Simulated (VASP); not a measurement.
# Gd (Fm-3m) in VASP: notebook

Gd is run at these levels: PBE; tasks: single point.

All numbers are computed with VASP 6.6.1; they aren't measurements. Logs are shortened: lines on timing, memory, paths and dates and some standing lists are left out, and cuts for length are marked.

## (1) The cell of the first run

Symmetry: Fm-3m, No. 225, cubic system. Conventional cell: a = 5.172 Å, b = 5.172 Å, c = 5.172 Å, α = 90.00°, β = 90.00°, γ = 90.00°. Within 4.8 Å of Gd (site symmetry m-3m) lie 12 Gd at 3.66 Å.

This isn't the form of Gd at room conditions, which is hcp.

## (2) Single point, PBE, collinear spin, ferromagnetic start

INCAR

```
PREC = Accurate ; ENCUT = 520
EDIFF = 1E-6 ; ISMEAR = -1
SIGMA = 0.05 ; LREAL = False
LASPH = True ; NELM = 150
ALGO = Normal ; ISIF = 2
LWAVE = False ; LCHARG = False
ISPIN = 2 ; MAGMOM = 7.3
LORBIT = 11 ; LMAXMIX = 6
GGA = PE ; NBANDS = 19
```

KPOINTS

```
Automatic mesh
0
Gamma
  11 11 11
```

POSCAR

```
Gd
1.0
    0.0000000000      2.5858190855      2.5858190855
    2.5858190855      0.0000000000      2.5858190855
    2.5858190855      2.5858190855      0.0000000000
Gd
1
Direct
    0.0000000000      0.0000000000      0.0000000000
```

Potentials or basis: VASP PAW PBE potentials, release 64 (Gd).

On the command line:

```bash
> cat potpaw_PBE.64/Gd/POTCAR > POTCAR
> mpirun -np 1 vasp_std > vasp.out
```

OUTCAR:

```text
PREC = Accurate
   ENCUT = 520
   EDIFF = 1E-6
   ISMEAR = -1
   LREAL = False
   LASPH = True
   NELM = 150
   ISIF = 2
   ISPIN = 2
   LORBIT = 11
   GGA = PE

 ion  position               nearest neighbor table
   1  0.000  0.000  0.000-

  LATTYP: Found a face centered cubic cell.
 ALAT       =     5.1716381710

  Lattice vectors:

 A1 = (   0.0000000000,   2.5858190855,   2.5858190855)
 A2 = (   2.5858190855,   0.0000000000,   2.5858190855)
 A3 = (   2.5858190855,   2.5858190855,   0.0000000000)

Analysis of symmetry for initial positions (statically):
=====================================================================
 Subroutine PRICEL returns:
 Original cell was already a primitive cell.

 Routine SETGRP: Setting up the symmetry group for a
 face centered cubic supercell.

 Subroutine GETGRP returns: Found 48 space group operations
 (whereof 48 operations were pure point group operations)
 out of a pool of 48 trial point group operations.

The static configuration has the point symmetry O_h .

Analysis of symmetry for dynamics (positions and initial velocities):
=====================================================================
 Subroutine PRICEL returns:
 Original cell was already a primitive cell.

 Routine SETGRP: Setting up the symmetry group for a
 face centered cubic supercell.

 Subroutine GETGRP returns: Found 48 space group operations
 (whereof 48 operations were pure point group operations)
 out of a pool of 48 trial point group operations.

The dynamic configuration has the point symmetry O_h .

Analysis of structural, dynamic, and magnetic symmetry:
=====================================================================
 Subroutine PRICEL returns:
 Original cell was already a primitive cell.

 Routine SETGRP: Setting up the symmetry group for a
 face centered cubic supercell.

 Subroutine GETGRP returns: Found 48 space group operations
 (whereof 48 operations were pure point group operations)
 out of a pool of 48 trial point group operations.

The overall configuration has the point symmetry O_h .

 Subroutine INISYM returns: Found 48 space group operations
 (whereof 48 operations are pure point group operations),
 and found     1 'primitive' translations

----------------------------------------------------------------------------------------

                                     Primitive cell

  volume of cell :      34.5800

  direct lattice vectors                    reciprocal lattice vectors
     0.000000000  2.585819085  2.585819085    -0.193362329  0.193362329  0.193362329
     2.585819085  0.000000000  2.585819085     0.193362329 -0.193362329  0.193362329
     2.585819085  2.585819085  0.000000000     0.193362329  0.193362329 -0.193362329

  length of vectors
     3.656900421  3.656900421  3.656900421     0.334913378  0.334913378  0.334913378

  position of ions in fractional coordinates (direct lattice)
     0.000000000  0.000000000  0.000000000

  ion indices of the primitive-cell ions
   primitive index   ion index
                 1           1

----------------------------------------------------------------------------------------

 KPOINTS: Automatic mesh

Automatic generation of k-mesh.
 Grid dimensions read from file:
 generate k-points for:   11   11   11

 Generating k-lattice:

  Cartesian coordinates                     Fractional coordinates (reciprocal lattice)
    -0.017578394  0.017578394  0.017578394     0.090909091  0.000000000  0.000000000
     0.017578394 -0.017578394  0.017578394     0.000000000  0.090909091  0.000000000
     0.017578394  0.017578394 -0.017578394     0.000000000  0.000000000  0.090909091

  Length of vectors
     0.030446671  0.030446671  0.030446671

  Shift w.r.t. Gamma in fractional coordinates (k-lattice)
     0.000000000  0.000000000  0.000000000

 Subroutine IBZKPT returns following result:
 ===========================================

 Found     56 irreducible k-points:

 Following reciprocal coordinates:
            Coordinates               Weight
  0.000000  0.000000  0.000000      1.000000
  0.090909  0.000000  0.000000      8.000000
  0.181818  0.000000  0.000000      8.000000
  0.272727  0.000000  0.000000      8.000000
  0.363636  0.000000  0.000000      8.000000
  0.454545  0.000000  0.000000      8.000000
[... 16 lines left out ...]
 -0.272727  0.181818  0.000000     24.000000
 -0.181818  0.181818  0.000000     12.000000
 [... further k-points ...]
   k-points           NKPTS =     56   k-points in BZ     NKDIM =     56   number of bands    NBANDS=     19
   number of dos      NEDOS =    301   number of ions     NIONS =      1
   total plane-waves  NPLWV =  21952
   dimension x,y,z NGX =    28 NGY =   28 NGZ =   28
   dimension x,y,z NGXF=    56 NGYF=   56 NGZF=   56
   ions per type =               1
   NGX,Y,Z   is equivalent  to a cutoff of  12.73, 12.73, 12.73 a.u.
   NGXF,Y,Z  is equivalent  to a cutoff of  25.46, 25.46, 25.46 a.u.
 SYSTEM =  unknown system
   PREC   = accura    normal or accurate (medium, high low for compatibility)
   ISTART =      0    job   : 0-new  1-cont  2-samecut
   ICHARG =      2    charge: 1-file 2-atom 10-const
   ISPIN  =      2    spin polarized calculation?
   LNONCOLLINEAR =      F non collinear calculations
   LSORBIT =      F    spin-orbit coupling
   LASPH  =      T    aspherical Exc in radial PAW
   ENCUT  =  520.0 eV  38.22 Ry    6.18 a.u.   6.80  6.80  6.80*2*pi/ulx,y,z
   NELM   =    150;   NELMIN=  2; NELMDL= -5     # of ELM steps
   EDIFF  = 0.1E-05   stopping-criterion for ELM
   LREAL  =      F    real-space projection
   EDIFFG = 0.1E-04   stopping-criterion for IOM
   NSW    =      0    number of steps for IOM
   IBRION =     -1    ionic relax: 0-MD 1-quasi-New 2-CG
   NFREE  =      0    steps in history (QN), initial steepest desc. (CG)
   ISIF   =      2    stress and relaxation
   ISYM   =      2    0-nonsym 1-usesym 2-fastsym
   POTIM  = 0.5000    time-step for ionic-motion
   TEBEG  =    0.0;   TEEND  =   0.0 temperature during run
   PSTRESS=    0.0 pullay stress
   NELECT =      18.0000    total number of electrons
   NUPDOWN=      -1.0000    fix difference up-down
   EMIN   =  10.00;   EMAX   =-10.00  energy-range for DOS
   EFERMI =   0.00;   METHOD = LEGACY
   ISMEAR =    -1;   SIGMA  =   0.05  broadening in eV -4-tet -1-fermi 0-gaus
   EFERMI_NEDOS =   21; number of points for ismear=-14 and -15
   IALGO  =     38    algorithm
   IMIX   =      4    mixing-type and parameters
     AMIX     =   0.40;   BMIX     =  1.00
     AMIX_MAG =   1.60;   BMIX_MAG =  1.00
  volume/ion in A,a.u.               =      34.58       233.36
  Fermi-wavevector in a.u.,A,eV,Ry     =   1.316914  2.488607 23.596086  1.734263
  Thomas-Fermi vector in A             =   2.446993
   LORBIT       =     11    0 simple, 1 ext, 2 COOP (PROOUT), +10 PAW based schemes
   GGA     = PE    functional components
   LHFCALC =     F    Hartree Fock is set to
   AEXX    =    0.0000 exact exchange contribution
   IVDW    =     0    specifies the selected vdW correction
   LEPSILON=     F    determine dielectric tensor
   LRPA    =     F    only Hartree local field effects (RPA)
 spin polarized calculation
  energy-cutoff  :      520.00
  volume of cell :       34.58
 maximum number of plane-waves:       950
   NGX = 13   NGY = 13   NGZ = 13

 number of electron      18.0000002 magnetization       7.5303101

 Free energy of the ion-electron system (eV)
  ---------------------------------------------------
  ext. energy  EPLUGINS =         0.00000000
  ---------------------------------------------------
  free energy    TOTEN  =       -11.65928229 eV

  energy without entropy =      -11.63493920  energy(sigma->0) =      -11.64711075

 E-fermi :   2.8265     XC(G=0):  -9.7846

 val. band max:        2.8210453478   @ k =   0.4545   0.2727   0.0000
 cond. band min:       2.8296330020   @ k =  -0.2727   0.2727   0.0000
 fundamental gap:      0.0085876542
 Fermi energy:         2.8265050357

 spin component 1

 k-point     1 :       0.0000    0.0000    0.0000
  band No.  band energies     occupation
      1     -42.5504      1.00000
      2     -19.6172      1.00000
      3     -19.6172      1.00000
      4     -19.6172      1.00000
      5      -2.2188      1.00000
      6      -2.1567      1.00000
[... 11 lines left out ...]
     18      11.5899      0.00000
     19      14.8977      0.00000

 k-point     2 :       0.0909    0.0000    0.0000
  band No.  band energies     occupation
      1     -42.5464      1.00000
      2     -19.6678      1.00000
      3     -19.6237      1.00000
      4     -19.6237      1.00000
      5      -2.1511      1.00000
      6      -2.0964      1.00000
[... 11 lines left out ...]
     18      12.0432      0.00000
     19      13.9431      0.00000

 k-point     3 :       0.1818    0.0000    0.0000
  band No.  band energies     occupation
      1     -42.5356      1.00000
      2     -19.8008      1.00000
      3     -19.6410      1.00000
      4     -19.6410      1.00000
      5      -2.1372      1.00000
      6      -2.0983      1.00000
[... 11 lines left out ...]
     18      12.4013      0.00000
     19      13.4860      0.00000

 k-point     4 :       0.2727    0.0000    0.0000
  band No.  band energies     occupation
      1     -42.5214      1.00000
      2     -19.9698      1.00000
      3     -19.6635      1.00000
      4     -19.6635      1.00000
      5      -2.1300      1.00000
      6      -2.0874      1.00000
[... 407 lines left out ...]
     18      10.4021      0.00000
     19      13.2073      0.00000

 k-point    23 :      -0.2727    0.1818    0.0000
  band No.  band energies     occupation
      1     -42.5046      1.00000
      2     -20.0522      1.00000
      3     -19.8113      1.00000
      4     -19.6840      1.00000
      5      -2.1146      1.00000
      6      -2.1025      1.00000
[... 11 lines left out ...]
     18      11.5636      0.00000
     19      13.6342      0.00000

 k-point    24 :      -0.1818    0.1818    0.0000
  band No.  band energies     occupation
      1     -42.5166      1.00000
      2     -19.9540      1.00000
      3     -19.7580      1.00000
      4     -19.6578      1.00000
      5      -2.1092      1.00000
      6      -2.1050      1.00000
[... 11 lines left out ...]
     18      12.4973      0.00000
     19      14.8223      0.00000

 [... further k-points ...]

 spin component 2

 k-point     1 :       0.0000    0.0000    0.0000
  band No.  band energies     occupation
      1     -39.3337      1.00000
      2     -17.2538      1.00000
      3     -17.2538      1.00000
      4     -17.2538      1.00000
      5      -1.4060      1.00000
      6       3.0638      0.00861
[... 11 lines left out ...]
     18      12.7244      0.00000
     19      15.6420      0.00000

 k-point     2 :       0.0909    0.0000    0.0000
  band No.  band energies     occupation
      1     -39.3286      1.00000
      2     -17.3167      1.00000
      3     -17.2615      1.00000
      4     -17.2615      1.00000
      5      -1.1843      1.00000
      6       3.0533      0.01060
[... 11 lines left out ...]
     18      13.1686      0.00000
     19      14.6598      0.00000

 k-point     3 :       0.1818    0.0000    0.0000
  band No.  band energies     occupation
      1     -39.3148      1.00000
      2     -17.4814      1.00000
      3     -17.2822      1.00000
      4     -17.2822      1.00000
      5      -0.5754      1.00000
      6       3.0313      0.01638
[... 11 lines left out ...]
     18      13.2058      0.00000
     19      14.5906      0.00000

 k-point     4 :       0.2727    0.0000    0.0000
  band No.  band energies     occupation
      1     -39.2967      1.00000
      2     -17.6888      1.00000
      3     -17.3091      1.00000
      4     -17.3091      1.00000
      5       0.2388      1.00000
      6       3.0406      0.01364
[... 407 lines left out ...]
     18      11.6613      0.00000
     19      14.1707      0.00000

 k-point    23 :      -0.2727    0.1818    0.0000
  band No.  band energies     occupation
      1     -39.2753      1.00000
      2     -17.7885      1.00000
      3     -17.4906      1.00000
      4     -17.3332      1.00000
      5       1.4160      1.00000
      6       3.0478      0.01181
[... 11 lines left out ...]
     18      12.7060      0.00000
     19      14.5825      0.00000

 k-point    24 :      -0.1818    0.1818    0.0000
  band No.  band energies     occupation
      1     -39.2907      1.00000
      2     -17.6691      1.00000
      3     -17.4257      1.00000
      4     -17.3017      1.00000
      5       0.6028      1.00000
      6       3.0051      0.02736
[... 11 lines left out ...]
     18      13.4462      0.00000
     19      15.8604      0.00000

 [... further k-points ...]

------------------------ aborting loop because EDIFF is reached ----------------------------------------

  FORCE on cell =-STRESS in cart. coord.  units (eV):
  Direction    XX          YY          ZZ          XY          YZ          ZX
  --------------------------------------------------------------------------------------
  -------------------------------------------------------------------------------------
  Total       -0.2554807     -0.2554807     -0.2554807      0.0000000      0.0000000     -0.0000000
  in kB      -11.8370711    -11.8370711    -11.8370711      0.0000000      0.0000000     -0.0000000
  external PRESSURE =     -11.8370711 kB  Pullay stress =       0.0000000 kB

 VOLUME and BASIS-vectors are now :
 -----------------------------------------------------------------------------
  energy-cutoff  :      520.00
  volume of cell :       34.58
      direct lattice vectors                 reciprocal lattice vectors
     0.000000000  2.585819085  2.585819085    -0.193362329  0.193362329  0.193362329
     2.585819085  0.000000000  2.585819085     0.193362329 -0.193362329  0.193362329
     2.585819085  2.585819085  0.000000000     0.193362329  0.193362329 -0.193362329

 POSITION                                       TOTAL-FORCE (eV/Angst)
 -----------------------------------------------------------------------------------
      0.00000      0.00000      0.00000        -0.000000      0.000000     -0.000000
 -----------------------------------------------------------------------------------
    total drift:                               -0.000000     -0.000000     -0.000000

  FREE ENERGIE OF THE ION-ELECTRON SYSTEM (eV)
  ---------------------------------------------------
  free  energy   TOTEN  =       -11.6592822947 eV

  energy  without entropy=      -11.6349392036  energy(sigma->0) =      -11.64711075

 total charge

# of ion       s       p       d       f       tot
--------------------------------------------------
    1        2.071   5.563   0.556   6.995  15.185

 magnetization (x)

# of ion       s       p       d       f       tot
--------------------------------------------------
    1        0.002  -0.057   0.192   6.808   6.945
```

Run time: 81 s. Hardware: 1 thread of AMD EPYC 9R45 (Zen 5), shared host; peak memory 0.19 GiB.

Results:

```yaml
Free_energy: -11.6593 eV
Pressure: -1.2 GPa
Net_moment: 7.53 μB per cell
Site_moments: Gd +6.95 μB
Valence_electrons_inside_the_program's_atomic_spheres: Gd 15.19
```

Levels at points of the mesh, in eV from the Fermi level:
Spin up:
| k point | band 11 | band 12 | band 13 | band 14 | band 15 | band 16 |
| --- | --- | --- | --- | --- | --- | --- |
| (0.00, 0.00, 0.00) | -4.83 | -4.83 | 1.28 | 1.28 | 1.28 | 3.43 |
Spin down:
| k point | band 2 | band 3 | band 4 | band 5 | band 6 | band 7 | band 8 | band 9 |
| --- | --- | --- | --- | --- | --- | --- | --- | --- |
| (0.00, 0.00, 0.00) | -20.08 | -20.08 | -20.08 | -4.23 | 0.24 | 0.40 | 0.40 | 0.40 |

Caveat: spin-orbit coupling is left out, which moves the levels of the heavy elements; semilocal functionals describe open f shells poorly, which spoils levels, moments and volumes. The state reached can hang on the start; a lower one may exist.

(Continued in part 2 of 2.)
